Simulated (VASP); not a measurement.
# Cu2O (Pn-3m) in VASP: a series of runs

Runs on Cu2O. Level: r2SCAN. Tasks: relaxation of the atoms.

Program: VASP 6.6.1. These are calculated values, not measurements. Logs are shortened: lines on timing, memory, paths and dates and some standing lists are left out, and cuts for length are marked.

### 1 The cell of the first run

Symmetry: Pn-3m, No. 224, cubic system. The conventional cell has a = 4.244 Å, b = 4.244 Å, c = 4.244 Å, α = 90.00°, β = 90.00°, γ = 90.00°. Within 2.4 Å of Cu (site symmetry -3m) lie 2 O at 1.84 Å. O (site symmetry -43m) has 4 Cu at 1.84 Å within 2.4 Å.

### 2 Relaxation of the atoms, r2SCAN

Input file POSCAR:

```
Cu2O
1.0
    4.2444893100      0.0000000000      0.0000000000
    0.0000000000      4.2444893100      0.0000000000
    0.0000000000      0.0000000000      4.2444893100
Cu O
4 2
Direct
    0.2500000000      0.2500000000      0.2500000000
    0.2500000000      0.7500000000      0.7500000000
    0.7500000000      0.7500000000      0.2500000000
    0.7500000000      0.2500000000      0.7500000000
    0.0000000000      0.0000000000      0.0000000000
    0.5000000000      0.5000000000      0.5000000000
```

Input file INCAR.step1:

```
SYSTEM = Cu2O
PREC = Accurate ; ENCUT = 580
ISMEAR = -1 ; SIGMA = 0.02
LREAL = .FALSE. ; LASPH = .TRUE.
NELM = 120 ; GGA = PE
ALGO = Normal ; EDIFF = 1E-5
LWAVE = .TRUE. ; LCHARG = .FALSE.
GGA_COMPAT = .FALSE. ; IBRION = 2
EDIFFG = -0.01 ; NELMIN = 4
NSW = 100 ; KPAR = 4
```

Input file INCAR.step2:

```
SYSTEM = Cu2O
PREC = Accurate ; ENCUT = 580
EDIFF = 1E-7 ; ISMEAR = -1
SIGMA = 0.02 ; LREAL = .FALSE.
LASPH = .TRUE. ; NELM = 120
ALGO = Normal ; ISIF = 2
LWAVE = .FALSE. ; LCHARG = .FALSE.
METAGGA = R2SCAN ; LMIXTAU = .TRUE.
IBRION = 2 ; NSW = 50
EDIFFG = -0.01 ; ISTART = 1
GGA_COMPAT = .FALSE. ; NELMIN = 4
KPAR = 4
```

Input file KPOINTS:

```
regular mesh
0
G
  8 8 8
  0 0 0
```

Potentials or basis: VASP PAW PBE potentials, release 64 (Cu, O).

Launch:

```bash
$ cat potpaw_PBE.64/Cu/POTCAR potpaw_PBE.64/O/POTCAR > POTCAR
$ cp INCAR.step1 INCAR
$ mpirun -np 4 vasp_std > vasp.out
$ cp INCAR.step2 INCAR
$ mpirun -np 4 vasp_std > vasp.out
```

OUTCAR:

```text
SYSTEM = Cu2O
   PREC = Accurate
   ENCUT = 580
   EDIFF = 1E-7
   ISMEAR = -1
   LREAL = .FALSE.
   LASPH = .TRUE.
   NELM = 120
   ISIF = 2
   METAGGA = R2SCAN
   IBRION = 2
   NSW = 50
   EDIFFG = -0.01
   ISTART = 1
   NELMIN = 4

 ion  position               nearest neighbor table
   1  0.250  0.250  0.250-   5 1.84   6 1.84
   2  0.250  0.750  0.750-   5 1.84   6 1.84
   3  0.750  0.750  0.250-   5 1.84   6 1.84
   4  0.750  0.250  0.750-   5 1.84   6 1.84
   5  0.000  0.000  0.000-   1 1.84   2 1.84   3 1.84   4 1.84
   6  0.500  0.500  0.500-   1 1.84   2 1.84   3 1.84   4 1.84

  LATTYP: Found a simple cubic cell.
 ALAT       =     4.2444893100

  Lattice vectors:

 A1 = (   4.2444893100,   0.0000000000,   0.0000000000)
 A2 = (   0.0000000000,   4.2444893100,   0.0000000000)
 A3 = (   0.0000000000,   0.0000000000,   4.2444893100)

Analysis of symmetry for initial positions (statically):
=====================================================================
 Subroutine PRICEL returns:
 Original cell was already a primitive cell.

 Routine SETGRP: Setting up the symmetry group for a
 simple cubic supercell.

 Subroutine GETGRP returns: Found 48 space group operations
 (whereof 24 operations were pure point group operations)
 out of a pool of 48 trial point group operations.

The static configuration has the point symmetry T_d .
 The point group associated with its full space group is O_h .

Analysis of symmetry for dynamics (positions and initial velocities):
=====================================================================
 Subroutine PRICEL returns:
 Original cell was already a primitive cell.

 Routine SETGRP: Setting up the symmetry group for a
 simple cubic supercell.

 Subroutine GETGRP returns: Found 48 space group operations
 (whereof 24 operations were pure point group operations)
 out of a pool of 48 trial point group operations.

The dynamic configuration has the point symmetry T_d .
 The point group associated with its full space group is O_h .

 Subroutine INISYM returns: Found 48 space group operations
 (whereof 24 operations are pure point group operations),
 and found     1 'primitive' translations

----------------------------------------------------------------------------------------

                                     Primitive cell

[... 99 lines left out ...]
   LREAL  =      F    real-space projection
   EDIFFG = -.1E-01   stopping-criterion for IOM
   NSW    =     50    number of steps for IOM
   IBRION =      2    ionic relax: 0-MD 1-quasi-New 2-CG
   NFREE  =      1    steps in history (QN), initial steepest desc. (CG)
   ISIF   =      2    stress and relaxation
   ISYM   =      2    0-nonsym 1-usesym 2-fastsym
   POTIM  = 0.5000    time-step for ionic-motion
   TEBEG  =    0.0;   TEEND  =   0.0 temperature during run
   PSTRESS=    0.0 pullay stress
   NELECT =      56.0000    total number of electrons
   NUPDOWN=      -1.0000    fix difference up-down
   EMIN   =  10.00;   EMAX   =-10.00  energy-range for DOS
   EFERMI =   0.00;   METHOD = LEGACY
   ISMEAR =    -1;   SIGMA  =   0.02  broadening in eV -4-tet -1-fermi 0-gaus
   EFERMI_NEDOS =   21; number of points for ismear=-14 and -15
   IALGO  =     38    algorithm
   IMIX   =      4    mixing-type and parameters
     AMIX     =   0.40;   BMIX     =  1.00
     AMIX_MAG =   1.60;   BMIX_MAG =  1.00
  volume/ion in A,a.u.               =      12.74        86.00
  Fermi-wavevector in a.u.,A,eV,Ry     =   1.475634  2.788544 29.626638  2.177496
  Thomas-Fermi vector in A             =   2.590259
   LORBIT       =      0    0 simple, 1 ext, 2 COOP (PROOUT), +10 PAW based schemes
   METAGGA = R2SCAN    functional components
   LHFCALC =     F    Hartree Fock is set to
   AEXX    =    0.0000 exact exchange contribution
   IVDW    =     0    specifies the selected vdW correction
   LEPSILON=     F    determine dielectric tensor
   LRPA    =     F    only Hartree local field effects (RPA)
 conjugate gradient relaxation of ions
 non-spin polarized calculation
  energy-cutoff  :      580.00
  volume of cell :       76.47
 maximum number of plane-waves:      2469
 NGX is ok and might be reduce to    36

 number of electron      55.9999993 magnetization

 Free energy of the ion-electron system (eV)
  ---------------------------------------------------
  ext. energy  EPLUGINS =         0.00000000
  ---------------------------------------------------
  free energy    TOTEN  =       -58.21172885 eV

  energy without entropy =      -58.21172885  energy(sigma->0) =      -58.21172885

 E-fermi :   5.1475     XC(G=0): -11.7007

 val. band max:        4.7176957113   @ k =   0.0000   0.0000   0.0000
 cond. band min:       5.5088061508   @ k =   0.0000   0.0000   0.0000
 fundamental gap:      0.7911104395
 Fermi energy:         5.1474706150

 k-point     1 :       0.0000    0.0000    0.0000
  band No.  band energies     occupation
      1     -16.6771      2.00000
      2     -15.9513      2.00000
      3      -2.8338      2.00000
      4      -2.8338      2.00000
      5      -2.8338      2.00000
      6      -0.3626      2.00000
[... 853 lines left out ...]
     32       8.9179      0.00000
     33      11.0344      0.00000

 [... further k-points ...]

------------------------ aborting loop because EDIFF is reached ----------------------------------------

  FORCE on cell =-STRESS in cart. coord.  units (eV):
  Direction    XX          YY          ZZ          XY          YZ          ZX
  --------------------------------------------------------------------------------------
  -------------------------------------------------------------------------------------
  Total        0.5229387      0.5229387      0.5229387     -0.0000000     -0.0000000     -0.0000000
  in kB       10.9568321     10.9568321     10.9568321     -0.0000000     -0.0000000     -0.0000000
  external PRESSURE =      10.9568321 kB  Pullay stress =       0.0000000 kB

 VOLUME and BASIS-vectors are now :
 -----------------------------------------------------------------------------
  energy-cutoff  :      580.00
  volume of cell :       76.47
      direct lattice vectors                 reciprocal lattice vectors
     4.244489310  0.000000000  0.000000000     0.235599604  0.000000000  0.000000000
     0.000000000  4.244489310  0.000000000     0.000000000  0.235599604  0.000000000
     0.000000000  0.000000000  4.244489310     0.000000000  0.000000000  0.235599604

 POSITION                                       TOTAL-FORCE (eV/Angst)
 -----------------------------------------------------------------------------------
      1.06112      1.06112      1.06112        -0.000000      0.000000     -0.000000
      1.06112      3.18337      3.18337         0.000000      0.000000     -0.000000
      3.18337      3.18337      1.06112         0.000000     -0.000000      0.000000
      3.18337      1.06112      3.18337        -0.000000     -0.000000      0.000000
      0.00000      0.00000      0.00000         0.000000     -0.000000     -0.000000
      2.12224      2.12224      2.12224         0.000000     -0.000000      0.000000
 -----------------------------------------------------------------------------------
    total drift:                                0.000000      0.000000      0.000000

  FREE ENERGIE OF THE ION-ELECTRON SYSTEM (eV)
  ---------------------------------------------------
  free  energy   TOTEN  =       -58.2117288526 eV

  energy  without entropy=      -58.2117288525  energy(sigma->0) =      -58.21172885

 reached required accuracy - stopping structural energy minimisation
```

OUTCAR.step1:

```text
SYSTEM = Cu2O
   PREC = Accurate
   ENCUT = 580
   ISMEAR = -1
   LREAL = .FALSE.
   LASPH = .TRUE.
   NELM = 120
   GGA = PE
   EDIFF = 1E-5
   IBRION = 2
[... 1104 lines left out ...]
      0.00000      0.00000      0.00000        -0.000000      0.000000      0.000000
      2.12224      2.12224      2.12224        -0.000000      0.000000      0.000000
 -----------------------------------------------------------------------------------
    total drift:                                0.000000      0.000000      0.000000

  FREE ENERGIE OF THE ION-ELECTRON SYSTEM (eV)
  ---------------------------------------------------
  free  energy   TOTEN  =       -27.2327223891 eV

  energy  without entropy=      -27.2327223850  energy(sigma->0) =      -27.23272239

 reached required accuracy - stopping structural energy minimisation
```

OSZICAR.step1:

```text
N       E                     dE             d eps       ncg     rms          rms(c)
DAV:   1     0.547425415594E+03    0.54743E+03   -0.27581E+04  2310   0.292E+03
DAV:   2     0.636046920118E+02   -0.48382E+03   -0.47162E+03  2320   0.506E+02
DAV:   3    -0.270532280637E+02   -0.90658E+02   -0.88035E+02  3273   0.240E+02
DAV:   4    -0.333071696053E+02   -0.62539E+01   -0.61766E+01  3542   0.689E+01
DAV:   5    -0.333853827640E+02   -0.78213E-01   -0.78069E-01  3309   0.984E+00    0.186E+01
DAV:   6    -0.303715823612E+02    0.30138E+01   -0.67862E+01  3301   0.152E+02    0.123E+01
DAV:   7    -0.271611276460E+02    0.32105E+01   -0.16052E+01  3177   0.968E+01    0.329E+00
DAV:   8    -0.272636434237E+02   -0.10252E+00   -0.19010E+00  2911   0.897E+00    0.167E+00
DAV:   9    -0.272382264049E+02    0.25417E-01   -0.93488E-02  3436   0.418E+00    0.563E-01
DAV:  10    -0.272339114835E+02    0.43149E-02   -0.38869E-02  3316   0.306E+00    0.281E-01
DAV:  11    -0.272328453259E+02    0.10662E-02   -0.93736E-03  3956   0.118E+00    0.882E-02
DAV:  12    -0.272327099804E+02    0.13535E-03   -0.13062E-03  3482   0.366E-01    0.180E-02
DAV:  13    -0.272327228224E+02   -0.12842E-04   -0.11545E-04  2890   0.141E-01    0.664E-03
DAV:  14    -0.272327223891E+02    0.43331E-06   -0.77244E-06  1377   0.649E-02
   1 F= -.27232722E+02 E0= -.27232722E+02  d E =-.272327E+02
```

Wall time 1.7 min (4 MPI ranks of Intel Xeon Platinum 8259CL at 2.50GHz (Skylake/Cascade Lake), shared host); peak memory 0.26 GiB.

What came out:

* Free energy: -58.2117 eV
* Pressure after relaxing: 1.1 GPa
* Band gap on the k mesh: 0.79 eV

Final structure:
```yaml
crystal:
  lattice:
    - [4.24449, 0.00000, 0.00000]
    - [0.00000, 4.24449, 0.00000]
    - [0.00000, 0.00000, 4.24449]
  atoms:
    - { symbol: Cu, position: [0.25000, 0.25000, 0.25000] }
    - { symbol: Cu, position: [0.25000, 0.75000, 0.75000] }
    - { symbol: Cu, position: [0.75000, 0.75000, 0.25000] }
    - { symbol: Cu, position: [0.75000, 0.25000, 0.75000] }
    - { symbol: O, position: [0.00000, 0.00000, 0.00000] }
    - { symbol: O, position: [0.50000, 0.50000, 0.50000] }
```

Caveat: the relaxation stopped at its first step, so nothing moved; semilocal functionals underestimate gaps, and a narrow one can read as zero; the PAW data sets were made with another functional, which shifts forces and pressure a little. A k mesh can miss the band edges.

### 3 Relaxation of the atoms, r2SCAN

This run uses another cell than the first one, of 13.51 Å³/atom.

Changes to POSCAR since step 2:

```diff
@@ -2,5 +2,5 @@
 1.0
-    4.2444893100      0.0000000000      0.0000000000
-    0.0000000000      4.2444893100      0.0000000000
-    0.0000000000      0.0000000000      4.2444893100
+    4.3277357300      0.0000000000      0.0000000000
+    0.0000000000      4.3277357300      0.0000000000
+    0.0000000000      0.0000000000      4.3277357300
 Cu O
```

Input file INCAR.step1:

```
PREC = Accurate
ENCUT = 580
ISMEAR = -1
SIGMA = 0.02
LREAL = False
LASPH = True
NELM = 120
GGA = PE
ALGO = Normal
EDIFF = 1E-5
LWAVE = True
LCHARG = False
GGA_COMPAT = False
IBRION = 2
EDIFFG = -0.01
NELMIN = 4
NSW = 100
KPAR = 4
```

Input file INCAR.step2:

```
PREC = Accurate
ENCUT = 580
EDIFF = 1E-7
ISMEAR = -1
SIGMA = 0.02
LREAL = False
LASPH = True
NELM = 120
ALGO = Normal
ISIF = 2
LWAVE = False
LCHARG = False
METAGGA = R2SCAN
LMIXTAU = True
IBRION = 2
NSW = 50
EDIFFG = -0.01
ISTART = 1
GGA_COMPAT = False
NELMIN = 4
KPAR = 4
```

Input file KPOINTS:

```
regular mesh
0
Gamma
  8 8 8
```

Potentials or basis: VASP PAW PBE potentials, release 64 (Cu, O).

Launch:

```bash
$ cat potpaw_PBE.64/Cu/POTCAR potpaw_PBE.64/O/POTCAR > POTCAR
$ cp INCAR.step1 INCAR
$ mpirun -np 4 vasp_std > vasp.out
$ cp INCAR.step2 INCAR
$ mpirun -np 4 vasp_std > vasp.out
```

Run time: 2.7 min. Hardware: 4 MPI ranks of Oxide Virtual Turin-like, shared host; peak memory 0.24 GiB.

The run converged. Its results:

* Free energy: -58.1463 eV
* Pressure after relaxing: -5.6 GPa
* Band gap on the k mesh: 0.66 eV

Final structure:
```
Cu O
1.0
     4.32774    0.00000    0.00000
     0.00000    4.32774    0.00000
     0.00000    0.00000    4.32774
Cu O
4 2
Direct
  0.25000 0.25000 0.25000
  0.25000 0.75000 0.75000
  0.75000 0.75000 0.25000
  0.75000 0.25000 0.75000
  0.00000 0.00000 0.00000
  0.50000 0.50000 0.50000
```

Levels at points of the mesh, in eV from the valence-band top:
| k point | band 26 | band 27 | band 28 | band 29 | band 30 | band 31 |
| --- | --- | --- | --- | --- | --- | --- |
| (0.00, 0.00, 0.00) | 0.00 | 0.00 | 0.00 | 0.66 | 1.67 | 1.67 |
| (0.50, 0.00, 0.00) | -1.19 | -0.35 | -0.35 | 2.42 | 2.42 | 4.55 |
| (0.50, 0.50, 0.00) | -1.21 | -0.61 | -0.61 | 2.18 | 2.18 | 4.07 |
| (0.50, 0.50, 0.50) | -0.56 | -0.56 | -0.56 | 2.81 | 2.81 | 2.81 |

Caveat: the relaxation stopped at its first step, so nothing moved; semilocal functionals underestimate gaps, and a narrow one can read as zero; the PAW data sets were made with another functional, which shifts forces and pressure a little. A k mesh can miss the band edges.

### 4 Relaxation of the atoms, r2SCAN

This run uses another cell than the first one, of 11.98 Å³/atom.

Changes to POSCAR since step 3:

```diff
@@ -2,5 +2,5 @@
 1.0
-    4.3277357300      0.0000000000      0.0000000000
-    0.0000000000      4.3277357300      0.0000000000
-    0.0000000000      0.0000000000      4.3277357300
+    4.1578427700      0.0000000000      0.0000000000
+    0.0000000000      4.1578427700      0.0000000000
+    0.0000000000      0.0000000000      4.1578427700
 Cu O
```

Input file INCAR.step1:

```
SYSTEM = Cu2O
PREC = Accurate
ENCUT = 580
ISMEAR = -1
SIGMA = 0.02
LREAL = .False.
LASPH = .True.
NELM = 120
GGA = PE
ALGO = Normal
EDIFF = 1E-5
LWAVE = .True.
LCHARG = .False.
GGA_COMPAT = .False.
IBRION = 2
EDIFFG = -0.01
NELMIN = 4
NSW = 100
KPAR = 4
```

Input file INCAR.step2:

```
SYSTEM = Cu2O
PREC = Accurate
ENCUT = 580
EDIFF = 1E-7
ISMEAR = -1
SIGMA = 0.02
LREAL = .False.
LASPH = .True.
NELM = 120
ALGO = Normal
ISIF = 2
LWAVE = .False.
LCHARG = .False.
METAGGA = R2SCAN
LMIXTAU = .True.
IBRION = 2
NSW = 50
EDIFFG = -0.01
ISTART = 1
GGA_COMPAT = .False.
NELMIN = 4
KPAR = 4
```

Input file KPOINTS:

```
regular mesh
0
Gamma
  8 8 8
  0 0 0
```

Launch:

```bash
$ cat potpaw_PBE.64/Cu/POTCAR potpaw_PBE.64/O/POTCAR > POTCAR
$ cp INCAR.step1 INCAR
$ mpirun -np 4 vasp_std > vasp.out
$ cp INCAR.step2 INCAR
$ mpirun -np 4 vasp_std > vasp.out
```

Wall time 3.3 min (4 MPI ranks of Oxide Virtual Turin-like, shared host); peak memory 0.23 GiB.

The run converged. Its results:

```yaml
Free_energy: -58.0449 eV
Pressure_after_relaxing: 10.7 GPa
Band_gap_on_the_k_mesh: 0.94 eV
```

Final structure:
```
Cu O
1.0
     4.15784    0.00000    0.00000
     0.00000    4.15784    0.00000
     0.00000    0.00000    4.15784
Cu O
4 2
Direct
  0.25000 0.25000 0.25000
  0.25000 0.75000 0.75000
  0.75000 0.75000 0.25000
  0.75000 0.25000 0.75000
  0.00000 0.00000 0.00000
  0.50000 0.50000 0.50000
```

Levels at points of the mesh, in eV from the valence-band top:
```
           k point  band 26  band 27  band 28  band 29  band 30  band 31
(0.00, 0.00, 0.00)     0.00     0.00     0.00     0.94     1.24     1.24
(0.50, 0.00, 0.00)    -1.42    -0.43    -0.43     2.71     2.71     4.50
(0.50, 0.50, 0.00)    -1.43    -0.73    -0.73     2.24     2.24     4.31
(0.50, 0.50, 0.50)    -0.66    -0.66    -0.66     2.63     2.63     2.63
```

Caveat: the relaxation stopped at its first step, so nothing moved; the PAW data sets were made with another functional, which shifts forces and pressure a little. A k mesh can miss the band edges.

### 5 Overview

```tsv
cell	gap on the mesh (eV)	pressure (GPa)
atoms relaxed from a = 4.244 Å, 6 atoms	0.79	1.1
atoms relaxed from a = 4.328 Å, 6 atoms	0.66	-5.6
atoms relaxed from a = 4.158 Å, 6 atoms	0.94	10.7
```

Alike in all rows: task relaxation of the atoms; level r2SCAN; potentials or basis VASP PAW PBE potentials, release 64 (Cu, O); no spin polarisation; k mesh 8 × 8 × 8; cutoff (eV) 580; smearing fermi-dirac 0.02 eV.

Caveats: the relaxation stopped at its first step, so nothing moved; the PAW data sets were made with another functional, which shifts forces and pressure a little; semilocal functionals underestimate gaps, and a narrow one can read as zero (at least some runs).

Total energies depend on the potentials used, so only differences within one code and one set of settings carry meaning.
